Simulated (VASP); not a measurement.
# Ru in VASP: single point with PBE

Aim: the single point of Ru with PBE.

Program: VASP 6.6.1. These are calculated values, not measurements. Logs are shortened: lines on timing, memory, paths and dates and some standing lists are left out, and cuts for length are marked.

## 1. The cell of the first run

The cell holds a slab with vacuum, 4 atoms: a = 2.720 Å, b = 2.720 Å, c = 33.184 Å, α = 90.00°, β = 90.00°, γ = 120.00°.

## 2. Single point, PBE

File INCAR:

```
SYSTEM = Ru
ALGO = Normal
DIPOL = 0.5 0.5 0.397
EDIFF = 1E-6
ENCUT = 400
GGA = PE
GGA_COMPAT = .False.
IDIPOL = 3
ISIF = 2
ISMEAR = 1
LASPH = .True.
LCHARG = .False.
LDIPOL = .True.
LREAL = .False.
LWAVE = .False.
NBANDS = 36
NELM = 120
NELMDL = -8
PREC = Accurate
SIGMA = 0.1
```

File KPOINTS:

```
k-points
0
Gamma
  15 15 1
  0 0 0
```

File POSCAR:

```
Ru
1.0
    2.7197522748      0.0000000000      0.0000000000
   -1.3598761374      2.3553745620      0.0000000000
    0.0000000000      0.0000000000     33.1844205129
Ru
4
Direct
    0.3333333333      0.6666666667      0.3013462295
    0.6666666667      0.3333333333      0.3639118295
    0.3333333333      0.6666666667      0.4284815688
    0.6666666667      0.3333333333      0.4928929437
```

Potentials or basis: VASP PAW PBE potentials, release 64 (Ru_pv).

Command:

```sh
$ cat potpaw_PBE.64/Ru_pv/POTCAR > POTCAR
$ mpirun -np 1 vasp_std > vasp.out
```

OUTCAR:

```text
SYSTEM = Ru
   EDIFF = 1E-6
   ENCUT = 400
   GGA = PE
   ISIF = 2
   ISMEAR = 1
   LASPH = .True.
   LREAL = .False.
   NELM = 120
   NELMDL = -8
   PREC = Accurate

 ion  position               nearest neighbor table
   1  0.333  0.667  0.301-   2 2.60   2 2.60   2 2.60
   2  0.667  0.333  0.364-   1 2.60   1 2.60   1 2.60   3 2.66   3 2.66   3 2.66
   3  0.333  0.667  0.428-   4 2.65   4 2.65   4 2.65   2 2.66   2 2.66   2 2.66
   4  0.667  0.333  0.493-   3 2.65   3 2.65   3 2.65

  LATTYP: Found a hexagonal cell.
 ALAT       =     2.7197522748
 C/A-ratio  =    12.2012658360

  Lattice vectors:

 A1 = (   2.7197522748,   0.0000000000,   0.0000000000)
 A2 = (  -1.3598761374,   2.3553745620,   0.0000000000)
 A3 = (   0.0000000000,   0.0000000000,  33.1844205129)

Analysis of symmetry for initial positions (statically):
=====================================================================
 Subroutine PRICEL returns:
 Original cell was already a primitive cell.

 Routine SETGRP: Setting up the symmetry group for a
 hexagonal supercell.

 Subroutine GETGRP returns: Found  6 space group operations
 (whereof  6 operations were pure point group operations)
 out of a pool of 24 trial point group operations.

The static configuration has the point symmetry C_3v.

Analysis of symmetry for dynamics (positions and initial velocities):
=====================================================================
 Subroutine PRICEL returns:
 Original cell was already a primitive cell.

 Routine SETGRP: Setting up the symmetry group for a
 hexagonal supercell.

 Subroutine GETGRP returns: Found  6 space group operations
 (whereof  6 operations were pure point group operations)
 out of a pool of 24 trial point group operations.

The dynamic configuration has the point symmetry C_3v.

 Subroutine INISYM returns: Found  6 space group operations
 (whereof  6 operations are pure point group operations),
 and found     1 'primitive' translations

----------------------------------------------------------------------------------------

                                     Primitive cell

  volume of cell :     212.5806

  direct lattice vectors                    reciprocal lattice vectors
     2.719752275  0.000000000  0.000000000     0.367680545  0.212280462  0.000000000
    -1.359876137  2.355374562  0.000000000     0.000000000  0.424560924  0.000000000
     0.000000000  0.000000000 33.184420513     0.000000000  0.000000000  0.030134623

  length of vectors
     2.719752275  2.719752275 33.184420513     0.424560924  0.424560924  0.030134623

  position of ions in fractional coordinates (direct lattice)
     0.333333333  0.666666667  0.301346229
     0.666666667  0.333333333  0.363911829
     0.333333333  0.666666667  0.428481569
     0.666666667  0.333333333  0.492892944

  ion indices of the primitive-cell ions
   primitive index   ion index
                 1           1
                 2           2
                 3           3
                 4           4

----------------------------------------------------------------------------------------

 KPOINTS: k-points

Automatic generation of k-mesh.
 Grid dimensions read from file:
 generate k-points for:   15   15    1

 Generating k-lattice:

  Cartesian coordinates                     Fractional coordinates (reciprocal lattice)
     0.024512036  0.014152031  0.000000000     0.066666667  0.000000000  0.000000000
     0.000000000  0.028304062  0.000000000     0.000000000  0.066666667  0.000000000
     0.000000000  0.000000000  0.030134623     0.000000000  0.000000000  1.000000000

  Length of vectors
     0.028304062  0.028304062  0.030134623

  Shift w.r.t. Gamma in fractional coordinates (k-lattice)
     0.000000000  0.000000000  0.000000000

 Subroutine IBZKPT returns following result:
 ===========================================

 Found     27 irreducible k-points:

 Following reciprocal coordinates:
            Coordinates               Weight
  0.000000  0.000000  0.000000      1.000000
  0.066667  0.000000  0.000000      6.000000
  0.133333  0.000000  0.000000      6.000000
  0.200000  0.000000  0.000000      6.000000
  0.266667  0.000000  0.000000      6.000000
  0.333333  0.000000  0.000000      6.000000
[... 16 lines left out ...]
  0.333333  0.200000  0.000000     12.000000
  0.400000  0.200000  0.000000      6.000000
 [... further k-points ...]
   k-points           NKPTS =     27   k-points in BZ     NKDIM =     27   number of bands    NBANDS=     36
   number of dos      NEDOS =    301   number of ions     NIONS =      4
   total plane-waves  NPLWV =  69984
   dimension x,y,z NGX =    18 NGY =   18 NGZ =  216
   dimension x,y,z NGXF=    36 NGYF=   36 NGZF=  432
   ions per type =               4
   NGX,Y,Z   is equivalent  to a cutoff of  11.00, 11.00, 10.82 a.u.
   NGXF,Y,Z  is equivalent  to a cutoff of  22.01, 22.01, 21.64 a.u.
 SYSTEM =  Ru
   PREC   = accura    normal or accurate (medium, high low for compatibility)
   ISTART =      0    job   : 0-new  1-cont  2-samecut
   ICHARG =      2    charge: 1-file 2-atom 10-const
   ISPIN  =      1    spin polarized calculation?
   LNONCOLLINEAR =      F non collinear calculations
   LSORBIT =      F    spin-orbit coupling
   LASPH  =      T    aspherical Exc in radial PAW
   ENCUT  =  400.0 eV  29.40 Ry    5.42 a.u.   4.44  4.44 54.12*2*pi/ulx,y,z
   NELM   =    120;   NELMIN=  2; NELMDL= -8     # of ELM steps
   EDIFF  = 0.1E-05   stopping-criterion for ELM
   LREAL  =      F    real-space projection
   EDIFFG = 0.1E-04   stopping-criterion for IOM
   NSW    =      0    number of steps for IOM
   IBRION =     -1    ionic relax: 0-MD 1-quasi-New 2-CG
   NFREE  =      0    steps in history (QN), initial steepest desc. (CG)
   ISIF   =      2    stress and relaxation
   ISYM   =      2    0-nonsym 1-usesym 2-fastsym
   POTIM  = 0.5000    time-step for ionic-motion
   TEBEG  =    0.0;   TEEND  =   0.0 temperature during run
   PSTRESS=    0.0 pullay stress
   NELECT =      56.0000    total number of electrons
   NUPDOWN=      -1.0000    fix difference up-down
   EMIN   =  10.00;   EMAX   =-10.00  energy-range for DOS
   EFERMI =   0.00;   METHOD = LEGACY
   ISMEAR =     1;   SIGMA  =   0.10  broadening in eV -4-tet -1-fermi 0-gaus
   EFERMI_NEDOS =   21; number of points for ismear=-14 and -15
   IALGO  =     38    algorithm
   IMIX   =      4    mixing-type and parameters
     AMIX     =   0.40;   BMIX     =  1.00
     AMIX_MAG =   1.60;   BMIX_MAG =  1.00
  volume/ion in A,a.u.               =      53.15       358.64
  Fermi-wavevector in a.u.,A,eV,Ry     =   1.049453  1.983179 14.984798  1.101352
  Thomas-Fermi vector in A             =   2.184416
   LORBIT       =      0    0 simple, 1 ext, 2 COOP (PROOUT), +10 PAW based schemes
   GGA     = PE    functional components
   LHFCALC =     F    Hartree Fock is set to
   AEXX    =    0.0000 exact exchange contribution
   IVDW    =     0    specifies the selected vdW correction
   LEPSILON=     F    determine dielectric tensor
   LRPA    =     F    only Hartree local field effects (RPA)
 non-spin polarized calculation
 Methfessel and Paxton  Order N= 1 SIGMA  =   0.10
  energy-cutoff  :      400.00
  volume of cell :      212.58
 maximum number of plane-waves:      3955
 NGX is ok and might be reduce to    18

 dipolmoment           0.000000      0.000000     -0.001542 electrons x Angstroem

 number of electron      55.9999989 magnetization

 dipolmoment           0.000000      0.000000      0.001687 electrons x Angstroem

 Free energy of the ion-electron system (eV)
  ---------------------------------------------------
  ext. energy  EPLUGINS =         0.00000000
  ---------------------------------------------------
  free energy    TOTEN  =       -34.78176460 eV

  energy without entropy =      -34.77715934  energy(sigma->0) =      -34.78022952

 E-fermi :  -0.4167     XC(G=0):  -4.2576

 val. band max:       -0.4224229540   @ k =   0.4000   0.1333   0.0000
 cond. band min:      -0.4154890720   @ k =   0.1333   0.1333   0.0000
 fundamental gap:      0.0069338820
 Fermi energy:        -0.4167369569

 k-point     1 :       0.0000    0.0000    0.0000
  band No.  band energies     occupation
      1     -44.0229      2.00000
      2     -43.5809      2.00000
      3     -43.2526      2.00000
      4     -43.2526      2.00000
      5     -43.1509      2.00000
      6     -43.1509      2.00000
[... 28 lines left out ...]
     35       0.7346     -0.00000
     36       0.7346     -0.00000

 k-point     2 :       0.0667    0.0000    0.0000
  band No.  band energies     occupation
      1     -44.0118      2.00000
      2     -43.5833      2.00000
      3     -43.2781      2.00000
      4     -43.2615      2.00000
      5     -43.1970      2.00000
      6     -43.1573      2.00000
[... 28 lines left out ...]
     35       0.7781     -0.00000
     36       1.0431     -0.00000

 k-point     3 :       0.1333    0.0000    0.0000
  band No.  band energies     occupation
      1     -43.9809      2.00000
      2     -43.5990      2.00000
      3     -43.3468      2.00000
      4     -43.2926      2.00000
      5     -43.2867      2.00000
      6     -43.1756      2.00000
[... 28 lines left out ...]
     35       0.8804     -0.00000
     36       1.8596      0.00000
[... 742 lines left out ...]
 k-point    23 :       0.3333    0.2000    0.0000
  band No.  band energies     occupation
      1     -43.9382      2.00000
      2     -43.8863      2.00000
      3     -43.6835      2.00000
      4     -43.5833      2.00000
      5     -43.5002      2.00000
      6     -43.4679      2.00000
[... 28 lines left out ...]
     35       5.4658      0.00000
     36       6.7030      0.00000

 k-point    24 :       0.4000    0.2000    0.0000
  band No.  band energies     occupation
      1     -43.9534      2.00000
      2     -43.8933      2.00000
      3     -43.6758      2.00000
      4     -43.6074      2.00000
      5     -43.5053      2.00000
      6     -43.4810      2.00000
[... 28 lines left out ...]
     35       6.1515      0.00000
     36       6.2450      0.00000

 [... further k-points ...]

------------------------ aborting loop because EDIFF is reached ----------------------------------------

 vacuum level on the upper side and lower side of the slab       (xc-potential included)         0.013        -0.034

  FORCE on cell =-STRESS in cart. coord.  units (eV):
  Direction    XX          YY          ZZ          XY          YZ          ZX
  --------------------------------------------------------------------------------------
  -------------------------------------------------------------------------------------
  Total       -3.5041192     -3.5041192     -1.3654140      0.0000000      0.0000000     -0.0000000
  in kB      -26.4098470    -26.4098470    -10.2908529      0.0000000      0.0000000     -0.0000000
  external PRESSURE =     -21.0368490 kB  Pullay stress =       0.0000000 kB

 VOLUME and BASIS-vectors are now :
 -----------------------------------------------------------------------------
  energy-cutoff  :      400.00
  volume of cell :      212.58
      direct lattice vectors                 reciprocal lattice vectors
     2.719752275  0.000000000  0.000000000     0.367680545  0.212280462  0.000000000
    -1.359876137  2.355374562  0.000000000     0.000000000  0.424560924  0.000000000
     0.000000000  0.000000000 33.184420513     0.000000000  0.000000000  0.030134623

 POSITION                                       TOTAL-FORCE (eV/Angst)
 -----------------------------------------------------------------------------------
     -0.00000      1.57025     10.00000        -0.000000      0.000000     -0.013420
      1.35988      0.78512     12.07620         0.000000      0.000000     -0.018431
     -0.00000      1.57025     14.21891        -0.000000     -0.000000      0.540127
      1.35988      0.78512     16.35637         0.000000      0.000000     -0.508277
 -----------------------------------------------------------------------------------
    total drift:                                0.000000      0.000001     -0.002667

  FREE ENERGIE OF THE ION-ELECTRON SYSTEM (eV)
  ---------------------------------------------------
  free  energy   TOTEN  =       -34.7817646012 eV

  energy  without entropy=      -34.7771593448  energy(sigma->0) =      -34.78022952

 vacuum level on the upper side and lower side of the slab         4.623         4.575
```

Run time: 5.8 min. Hardware: 1 thread of Intel Xeon 8481C, shared host; peak memory 0.3 GiB.

Results:

* Free energy: -34.7818 eV
* Largest force: 0.540 eV/Å
* Band gap on the k mesh: zero (bands 28 and 29 overlap by 2.28 eV)

Forces on the atoms (eV/Å):
```
Ru   0.000  0.000 -0.013
Ru   0.000  0.000 -0.018
Ru   0.000  0.000  0.540
Ru   0.000  0.000 -0.508
```

Levels at points of the mesh, in eV from the Fermi level:
```
           k point  band 25  band 26  band 27  band 28  band 29  band 30  band 31  band 32
(0.00, 0.00, 0.00)    -1.95    -1.95    -1.71    -0.86    -0.86     0.14     0.14     0.14
```
